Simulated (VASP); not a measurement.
# P (Cmce) in VASP: single point with PBE+D3(BJ)

Aim: the single point of P with PBE+D3(BJ).

Program: VASP 6.6.1. These are calculated values, not measurements. Logs are shortened: lines on timing, memory, paths and dates and some standing lists are left out, and cuts for length are marked.

### Step 1. The cell of the first run

The structure is orthorhombic, space group Cmce (No. 64). Conventional cell: a = 3.323 Å, b = 10.195 Å, c = 4.165 Å, α = 90.00°, β = 90.00°, γ = 90.00°. P (site symmetry m) has 3 P at 2.23 to 2.25 Å within 2.9 Å.

### Step 2. Single point, PBE+D3(BJ)

POSCAR

```
P
1.0
    1.6614148890     -5.0972765564      0.0000000000
    1.6614148890      5.0972765564      0.0000000000
    0.0000000000      0.0000000000      4.1648369318
P
4
Direct
    0.8936276018      0.1063723982      0.0718894423
    0.6063723982      0.3936276018      0.5718894423
    0.1063723982      0.8936276018      0.9281105577
    0.3936276018      0.6063723982      0.4281105577
```

INCAR.step1

```
SYSTEM = P
ALGO = Normal
EDIFF = 1E-7
ENCUT = 520
GGA = PE
ISIF = 2
ISMEAR = 0
IVDW = 12
LASPH = .TRUE.
LCHARG = .TRUE.
LREAL = .FALSE.
LWAVE = .FALSE.
NBANDS = 18
NELM = 100
PREC = Accurate
SIGMA = 0.1
```

KPOINTS.step1

```
k-points
0
G
  14 14 10
  0 0 0
```

INCAR.step2

```
SYSTEM = P
ALGO = Normal
EDIFF = 1E-7
ENCUT = 520
GGA = PE
ICHARG = 11
ISIF = 2
ISMEAR = -5
IVDW = 12
LASPH = .TRUE.
LCHARG = .FALSE.
LORBIT = 10
LREAL = .FALSE.
LWAVE = .FALSE.
NBANDS = 18
NEDOS = 2001
NELM = 100
PREC = Accurate
SIGMA = 0.1
```

KPOINTS.step2

```
k-points
0
G
  21 21 15
  0 0 0
```

Potentials or basis: VASP PAW PBE potentials, release 64 (P).

Command:

```sh
$ cat potpaw_PBE.64/P/POTCAR > POTCAR
$ cp INCAR.step1 INCAR
$ cp KPOINTS.step1 KPOINTS
$ mpirun -np 1 vasp_std > vasp.out
$ cp INCAR.step2 INCAR
$ cp KPOINTS.step2 KPOINTS
$ mpirun -np 1 vasp_std > vasp.out
```

OUTCAR:

```text
SYSTEM = P
   EDIFF = 1E-7
   ENCUT = 520
   GGA = PE
   ICHARG = 11
   ISIF = 2
   ISMEAR = -5
   IVDW = 12
   LASPH = .TRUE.
   LORBIT = 10
   LREAL = .FALSE.
   NELM = 100
   PREC = Accurate
 IVDW          = 12

 ion  position               nearest neighbor table
   1  0.894  0.106  0.072-   4 2.23   4 2.23   3 2.25
   2  0.606  0.394  0.572-   3 2.23   3 2.23   4 2.25
   3  0.106  0.894  0.928-   2 2.23   2 2.23   1 2.25
   4  0.394  0.606  0.428-   1 2.23   1 2.23   2 2.25

  LATTYP: Found a base centered orthorhombic cell.
 ALAT       =     3.3228297780
 B/A-ratio  =     3.0680335118
 C/A-ratio  =     1.2534006284

  Lattice vectors:

 A1 = (   1.6614148890,  -5.0972765564,   0.0000000000)
 A2 = (   1.6614148890,   5.0972765564,   0.0000000000)
 A3 = (   0.0000000000,   0.0000000000,   4.1648369318)

Analysis of symmetry for initial positions (statically):
=====================================================================
 Subroutine PRICEL returns:
 Original cell was already a primitive cell.

 Routine SETGRP: Setting up the symmetry group for a
 base centered orthorhombic supercell.

 Subroutine GETGRP returns: Found  8 space group operations
 (whereof  4 operations were pure point group operations)
 out of a pool of  8 trial point group operations.

The static configuration has the point symmetry C_2h.
 The point group associated with its full space group is D_2h.

Analysis of symmetry for dynamics (positions and initial velocities):
=====================================================================
 Subroutine PRICEL returns:
 Original cell was already a primitive cell.

 Routine SETGRP: Setting up the symmetry group for a
 base centered orthorhombic supercell.

 Subroutine GETGRP returns: Found  8 space group operations
 (whereof  4 operations were pure point group operations)
 out of a pool of  8 trial point group operations.

The dynamic configuration has the point symmetry C_2h.
 The point group associated with its full space group is D_2h.

 Subroutine INISYM returns: Found  8 space group operations
 (whereof  4 operations are pure point group operations),
 and found     1 'primitive' translations

----------------------------------------------------------------------------------------

                                     Primitive cell

  volume of cell :      70.5414

  direct lattice vectors                    reciprocal lattice vectors
     1.661414889 -5.097276556  0.000000000     0.300948308 -0.098091597  0.000000000
     1.661414889  5.097276556  0.000000000     0.300948308  0.098091597  0.000000000
     0.000000000  0.000000000  4.164836932     0.000000000  0.000000000  0.240105439

  length of vectors
     5.361205809  5.361205809  4.164836932     0.316530955  0.316530955  0.240105439

  position of ions in fractional coordinates (direct lattice)
     0.893627602  0.106372398  0.071889442
     0.606372398  0.393627602  0.571889442
     0.106372398  0.893627602  0.928110558
     0.393627602  0.606372398  0.428110558

  ion indices of the primitive-cell ions
   primitive index   ion index
                 1           1
                 2           2
                 3           3
                 4           4

----------------------------------------------------------------------------------------

 KPOINTS: k-points

Automatic generation of k-mesh.
 Grid dimensions read from file:
 generate k-points for:   21   21   15

 Generating k-lattice:

  Cartesian coordinates                     Fractional coordinates (reciprocal lattice)
     0.014330872 -0.004671028  0.000000000     0.047619048  0.000000000  0.000000000
     0.014330872  0.004671028  0.000000000     0.000000000  0.047619048  0.000000000
     0.000000000  0.000000000  0.016007029     0.000000000  0.000000000  0.066666667

  Length of vectors
     0.015072903  0.015072903  0.016007029

  Shift w.r.t. Gamma in fractional coordinates (k-lattice)
     0.000000000  0.000000000  0.000000000

 TETIRR: Found   9932 inequivalent tetrahedra from    39690

 Subroutine IBZKPT returns following result:
 ===========================================

 Found    968 irreducible k-points:

 Following reciprocal coordinates:
            Coordinates               Weight
  0.000000  0.000000  0.000000      1.000000
  0.047619 -0.000000  0.000000      4.000000
  0.095238  0.000000  0.000000      4.000000
  0.142857  0.000000  0.000000      4.000000
  0.190476  0.000000  0.000000      4.000000
  0.238095 -0.000000  0.000000      4.000000
[... 16 lines left out ...]
 -0.428571  0.047619  0.000000      4.000000
 -0.380952  0.047619  0.000000      4.000000
 [... further k-points ...]
   k-points           NKPTS =    968   k-points in BZ     NKDIM =    968   number of bands    NBANDS=     18
   number of dos      NEDOS =   2001   number of ions     NIONS =      4
   total plane-waves  NPLWV =  51200
   dimension x,y,z NGX =    40 NGY =   40 NGZ =   32
   dimension x,y,z NGXF=    80 NGYF=   80 NGZF=   64
   ions per type =               4
   NGX,Y,Z   is equivalent  to a cutoff of  12.40, 12.40, 12.77 a.u.
   NGXF,Y,Z  is equivalent  to a cutoff of  24.81, 24.81, 25.55 a.u.
 SYSTEM =  P
   PREC   = accura    normal or accurate (medium, high low for compatibility)
   ISTART =      0    job   : 0-new  1-cont  2-samecut
   ICHARG =     11    charge: 1-file 2-atom 10-const
   ISPIN  =      1    spin polarized calculation?
   LNONCOLLINEAR =      F non collinear calculations
   LSORBIT =      F    spin-orbit coupling
   LASPH  =      T    aspherical Exc in radial PAW
   ENCUT  =  520.0 eV  38.22 Ry    6.18 a.u.   9.97  9.97  7.74*2*pi/ulx,y,z
   NELM   =    100;   NELMIN=  2; NELMDL=  0     # of ELM steps
   EDIFF  = 0.1E-06   stopping-criterion for ELM
   LREAL  =      F    real-space projection
   EDIFFG = 0.1E-05   stopping-criterion for IOM
   NSW    =      0    number of steps for IOM
   IBRION =     -1    ionic relax: 0-MD 1-quasi-New 2-CG
   NFREE  =      0    steps in history (QN), initial steepest desc. (CG)
   ISIF   =      2    stress and relaxation
   ISYM   =      2    0-nonsym 1-usesym 2-fastsym
   POTIM  = 0.5000    time-step for ionic-motion
   TEBEG  =    0.0;   TEEND  =   0.0 temperature during run
   PSTRESS=    0.0 pullay stress
   NELECT =      20.0000    total number of electrons
   NUPDOWN=      -1.0000    fix difference up-down
   EMIN   =  10.00;   EMAX   =-10.00  energy-range for DOS
   EFERMI =   0.00;   METHOD = LEGACY
   ISMEAR =    -5;   SIGMA  =   0.10  broadening in eV -4-tet -1-fermi 0-gaus
   EFERMI_NEDOS =   21; number of points for ismear=-14 and -15
   IALGO  =     38    algorithm
   IMIX   =      4    mixing-type and parameters
     AMIX     =   0.40;   BMIX     =  1.00
     AMIX_MAG =   1.60;   BMIX_MAG =  1.00
  volume/ion in A,a.u.               =      17.64       119.01
  Fermi-wavevector in a.u.,A,eV,Ry     =   1.075483  2.032367 15.737354  1.156663
  Thomas-Fermi vector in A             =   2.211340
   LORBIT       =     10    0 simple, 1 ext, 2 COOP (PROOUT), +10 PAW based schemes
   GGA     = PE    functional components
   LHFCALC =     F    Hartree Fock is set to
   AEXX    =    0.0000 exact exchange contribution
   IVDW    =    12    specifies the selected vdW correction
   LEPSILON=     F    determine dielectric tensor
   LRPA    =     F    only Hartree local field effects (RPA)
 non-spin polarized calculation
 Fermi weights with tetrahedron method with Bloechl corrections
  energy-cutoff  :      520.00
  volume of cell :       70.54
 maximum number of plane-waves:      1917

 number of electron      19.9999998 magnetization

 Free energy of the ion-electron system (eV)
  ---------------------------------------------------
  ext. energy  EPLUGINS =         0.00000000
  ---------------------------------------------------
  free energy    TOTEN  =       -21.37582049 eV

  energy without entropy =      -21.37582049  energy(sigma->0) =      -21.37582049

 E-fermi :   7.4625     XC(G=0): -10.2643

 val. band max:        7.4971073522   @ k =  -0.4286   0.3333   0.0000
 cond. band min:       7.3957932912   @ k =   0.4762   0.1905   0.0000
 fundamental gap:     -0.1013140610
 Fermi energy:         7.4625440702

 k-point     1 :       0.0000    0.0000    0.0000
  band No.  band energies     occupation
      1      -8.5961      2.00000
      2      -5.2463      2.00000
      3      -1.7351      2.00000
      4       0.1081      2.00000
      5       2.2994      2.00000
      6       3.1452      2.00000
[... 10 lines left out ...]
     17      14.6390      0.00000
     18      14.8314      0.00000

 k-point     2 :       0.0476   -0.0000    0.0000
  band No.  band energies     occupation
      1      -8.5674      2.00000
      2      -5.2238      2.00000
      3      -1.7585      2.00000
      4       0.1385      2.00000
      5       2.3263      2.00000
      6       3.0072      2.00000
[... 10 lines left out ...]
     17      14.4431      0.00000
     18      14.5445      0.00000

 k-point     3 :       0.0952    0.0000    0.0000
  band No.  band energies     occupation
      1      -8.4812      2.00000
      2      -5.1562      2.00000
      3      -1.8364      2.00000
      4       0.2291      2.00000
      5       2.4064      2.00000
      6       2.5998      2.00000
[... 412 lines left out ...]
 k-point    23 :      -0.4286    0.0476    0.0000
  band No.  band energies     occupation
      1      -6.7570      2.00000
      2      -4.2087      2.00000
      3      -3.9030      2.00000
      4      -1.2079      2.00000
      5       1.9764      2.00000
      6       2.1079      2.00000
[... 10 lines left out ...]
     17      14.2149      0.00000
     18      14.5394      0.00000

 k-point    24 :      -0.3810    0.0476    0.0000
  band No.  band energies     occupation
      1      -7.1707      2.00000
      2      -4.2473      2.00000
      3      -3.6346      2.00000
      4      -0.5946      2.00000
      5       1.6275      2.00000
      6       1.9738      2.00000
[... 10 lines left out ...]
     17      14.0383      0.00000
     18      14.6082      0.00000

 [... further k-points ...]

------------------------ aborting loop because EDIFF is reached ----------------------------------------

 Edisp (eV)   -1.59206

 E8    (eV) :    -0.6029

  FORCE on cell =-STRESS in cart. coord.  units (eV):
  Direction    XX          YY          ZZ          XY          YZ          ZX
  --------------------------------------------------------------------------------------
  -------------------------------------------------------------------------------------
  Total      -0.13806    -0.13487    -0.13447     0.00000     0.00000     0.00000
  in kB      -3.13570    -3.06318    -3.05417     0.00000     0.00000     0.00000
  external pressure =       -3.08 kB  Pullay stress =        0.00 kB

 VOLUME and BASIS-vectors are now :
 -----------------------------------------------------------------------------
  energy-cutoff  :      520.00
  volume of cell :       70.54
      direct lattice vectors                 reciprocal lattice vectors
     1.661414889 -5.097276556  0.000000000     0.300948308 -0.098091597  0.000000000
     1.661414889  5.097276556  0.000000000     0.300948308  0.098091597  0.000000000
     0.000000000  0.000000000  4.164836932     0.000000000  0.000000000  0.240105439

 POSITION                                       TOTAL-FORCE (eV/Angst)
 -----------------------------------------------------------------------------------
      1.66141     -4.01286      0.29941         0.000000     -0.041700      0.047289
      1.66141     -1.08442      2.38183         0.000000      0.041700      0.047289
      1.66141      4.01286      3.86543         0.000000      0.041700     -0.047289
      1.66141      1.08442      1.78301         0.000000     -0.041700     -0.047289
 -----------------------------------------------------------------------------------
    total drift:                                0.000000      0.000000      0.000000

  FREE ENERGIE OF THE ION-ELECTRON SYSTEM (eV)
  ---------------------------------------------------
  free  energy   TOTEN  =       -22.9678819134 eV

  energy  without entropy=      -22.9678819134  energy(sigma->0) =      -22.96788191

 total charge

# of ion       s       p       d       tot
------------------------------------------
    1        1.086   1.374   0.000   2.459
    2        1.086   1.374   0.000   2.459
    3        1.086   1.374   0.000   2.459
    4        1.086   1.374   0.000   2.459
--------------------------------------------------
tot          4.343   5.494   0.000   9.838
```

Run time: 23 min. Hardware: 1 thread of Oxide Virtual Turin-like, shared host; peak memory 0.84 GiB.

Results:

| Quantity | Value |
| --- | --- |
| Valence electrons inside the program's atomic spheres | P 2.46 |
| Dispersion energy per atom | -0.398 eV |
